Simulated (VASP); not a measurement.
A run of VASP 6.6.1 is set up as follows.

INCAR

```
ALGO = Normal
EDIFF = 1E-7
ENCUT = 520
GGA = PE
GGA_COMPAT = F
ISIF = 2
ISMEAR = -1
LASPH = T
LCHARG = F
LORBIT = 11
LORBMOM = T
LREAL = F
LSORBIT = T
LWAVE = F
MAGMOM = 0 0 0 0 0 0
NBANDS = 28
NELM = 150
PREC = Accurate
SIGMA = 0.05
```

KPOINTS

```
k-points
0
Gamma
  5 5 5
```

Contents of POSCAR:

```
RbBr
1.0
    0.0000000000      3.4270000000      3.4270000000
    3.4270000000      0.0000000000      3.4270000000
    3.4270000000      3.4270000000      0.0000000000
Rb Br
1 1
Direct
    0.0000000000      0.0000000000      0.0000000000
    0.5000000000      0.5000000000      0.5000000000
```

Potentials or basis: VASP PAW PBE potentials, release 64 (Rb_sv, Br).

Run with:

```console
$ cat potpaw_PBE.64/Rb_sv/POTCAR potpaw_PBE.64/Br/POTCAR > POTCAR
$ mpirun -np 1 vasp_ncl > vasp.out
```

Problem. What does it give for the pressure?

Solution. 1.0 GPa.

Problem. What does it give for the net moment?

Solution. 0.00 μB per cell.

Moments on the atoms (μB; x, y, z):
```
Rb  0.00 0.00 0.00
Br  0.00 0.00 0.00
```

The PBE single point with spin-orbit coupling behind this (2 atoms in its input) took 53 s (wall time) on one MPI rank of Intel Xeon Platinum 8488C (Sapphire Rapids). The host was shared, so the time is rough.
